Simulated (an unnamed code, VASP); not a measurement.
**Two plane-wave programs on Fe**

```xyz
1
Lattice="-1.4157 1.4157 1.4157 1.4157 -1.4157 1.4157 1.4157 1.4157 -1.4157" Properties=species:S:1:pos:R:3 pbc="T T T"
Fe    0.0000    0.0000    0.0000
```

Alike in both runs: task single point; functional PBE; k mesh 28 × 28 × 28; occupations fermi-dirac, width 0.05 eV; collinear spin.

```csv
,VASP,unnamed code
version,VASP 6.6.1,unnamed code
potentials or method,"VASP PAW PBE potentials, release 64 (Fe)","scalar-relativistic, plane waves, PAW"
plane-wave cutoff (eV),600,420
valence electrons in the cell,8,16
```

```csv
,VASP,unnamed code,unnamed code less VASP
gap on the k mesh at the Fermi level (eV),none,none,-
pressure (GPa),-0.4,0.0,+0.37
net moment per atom (μB),2.19,2.17,-0.020
size of the moment on the site where the two differ most (μB),2.18,2.21,+0.029
```

Site moments also hang on the region over which each program counts them. A gap of «none» marks a metal or a gap that the smearing closes. With one functional, cell and mesh, what is left measures potentials, basis and numerics. VASP's potentials hold 8 valence electrons a cell and the unnamed code's 16, so a difference there can come from the potentials and not from the codes. The unnamed code's warnings: stability check not made.

Time and hardware:

|  | VASP | unnamed code |
| --- | --- | --- |
| wall time | not given | 215 s |
| run on | 1 core | 4 threads |
| processor | virtual AMD Turin | Intel Xeon 6975P-C (Granite Rapids) |
| launch command | `mpirun -np 1 vasp_std > vasp.out` | `dft run input.yaml --threads 4 --pin off --max-ram 10240MiB --backend cpu --events-out ev --progress --plain --runs-dir out` |

Each time is that of a single run on a host shared with other jobs, which can slow it. A time includes anything else that the run computed. The unnamed code was a development build. These times show the scale of the cost.
